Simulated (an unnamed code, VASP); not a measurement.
**ZnS: VASP beside the unnamed code**

Contents of POSCAR:

```
ZnS
1.0
    3.8087369172      0.0000000000      0.0000000000
   -1.9043684586      3.2984629266      0.0000000000
    0.0000000000      0.0000000000     12.4664651906
Zn S
4 4
Direct
    0.0000000000      0.0000000000      0.0181588429
    0.0000000000      0.0000000000      0.5181588429
    0.3333333333      0.6666666667      0.2320221971
    0.6666666667      0.3333333333      0.7320221971
    0.0000000000      0.0000000000      0.1916351404
    0.0000000000      0.0000000000      0.6916351404
    0.3333333333      0.6666666667      0.4331879472
    0.6666666667      0.3333333333      0.9331879472
```

INCAR.step1

```
SYSTEM = ZnS
PREC = Accurate
ENCUT = 520
ISMEAR = 0
SIGMA = 0.05
LREAL = .FALSE.
LASPH = .TRUE.
NELM = 60
NBANDS = 46
GGA = PE
ALGO = Normal
EDIFF = 1E-4
LWAVE = .TRUE.
LCHARG = .FALSE.
```

Contents of INCAR.step2:

```
SYSTEM = ZnS
PREC = Accurate
ENCUT = 520
EDIFF = 1E-6
ISMEAR = 0
SIGMA = 0.05
LREAL = .FALSE.
LASPH = .TRUE.
NELM = 60
ALGO = Normal
ISIF = 2
LWAVE = .FALSE.
LCHARG = .FALSE.
METAGGA = R2SCAN
LMIXTAU = .TRUE.
NBANDS = 46
ISTART = 1
```

KPOINTS

```
regular mesh
0
G
  6 6 2
  0 0 0
```

Input for the unnamed code:

```yaml
crystal:
  lattice:
    - [3.8087369172, 0.0, 0.0]
    - [-1.9043684586, 3.2984629266, 0.0]
    - [0.0, 0.0, 12.4664651906]
  atoms:
    - { symbol: Zn, position: [0.0, 0.0, 0.0181588429] }
    - { symbol: Zn, position: [0.0, 0.0, 0.5181588429] }
    - { symbol: Zn, position: [0.3333333333, 0.6666666667, 0.2320221971] }
    - { symbol: Zn, position: [0.6666666667, 0.3333333333, 0.7320221971] }
    - { symbol: S, position: [0.0, 0.0, 0.1916351404] }
    - { symbol: S, position: [0.0, 0.0, 0.6916351404] }
    - { symbol: S, position: [0.3333333333, 0.6666666667, 0.4331879472] }
    - { symbol: S, position: [0.6666666667, 0.3333333333, 0.9331879472] }
basis:
  ecutwfc: 500
kpoints:
  mp_grid: { grid: [6, 6, 2] }
hamiltonian:
  xc: r2scan
scf:
  occupations: { method: gaussian, width: 0.05 }
output:
  forces: true
  stress: true
  eigenvalues: true
```

Change from the starting cell: mode 12 (196.1 1/cm) frozen in, largest displacement -0.225 Å.

Alike in both runs: task single point; functional r2SCAN; k mesh 6 × 6 × 2; occupations gaussian, width 0.05 eV; no spin polarisation.

```csv
,VASP,unnamed code
version,VASP 6.6.1,unnamed code
potentials or method,"VASP PAW PBE potentials, release 64 (Zn, S)","scalar-relativistic, plane waves, PAW"
plane-wave cutoff (eV),520,500
valence electrons in the cell,72,72
```

The unnamed code gave:

| Quantity | Value |
| --- | --- |
| gap on the k mesh at the Fermi level (eV) | 2.02 |
| least direct gap on the mesh (eV) | 2.02 |
| pressure (GPa) | 1.0 |
| traceless stress, the component that is largest in VASP (GPa) | 0.51 |
| rms of the force components (eV/Å) | 0.923 |

Q: Which values does VASP return?

A: gap on the k mesh at the Fermi level (eV): 2.01; least direct gap on the mesh (eV): 2.01; pressure (GPa): 1.1; traceless stress, the component that is largest in VASP (GPa): 0.54; rms of the force components (eV/Å): 0.929.

VASP's potentials were made for PBE, not for r2SCAN. Atom by atom the forces differ by 0.008 eV/Å (rms over components).

Cost of the runs:

|  | VASP | unnamed code |
| --- | --- | --- |
| wall time | not given | 9.4 s |
| run on | 1 core | 2 threads |
| processor | Intel Xeon 6975P-C (Granite Rapids) | Intel Xeon Platinum 8259CL (Skylake/Cascade Lake) |
| launch command | `mpirun -np 1 vasp_std > vasp.out` | `dft run input.yaml --threads 2 --pin off --max-ram 5120MiB --backend cpu --events-out ev --progress --plain --runs-dir out` |

Each run was timed once on a host shared with other jobs, which can slow it. A run may also have computed things that aren't shown. The unnamed code was a development build.
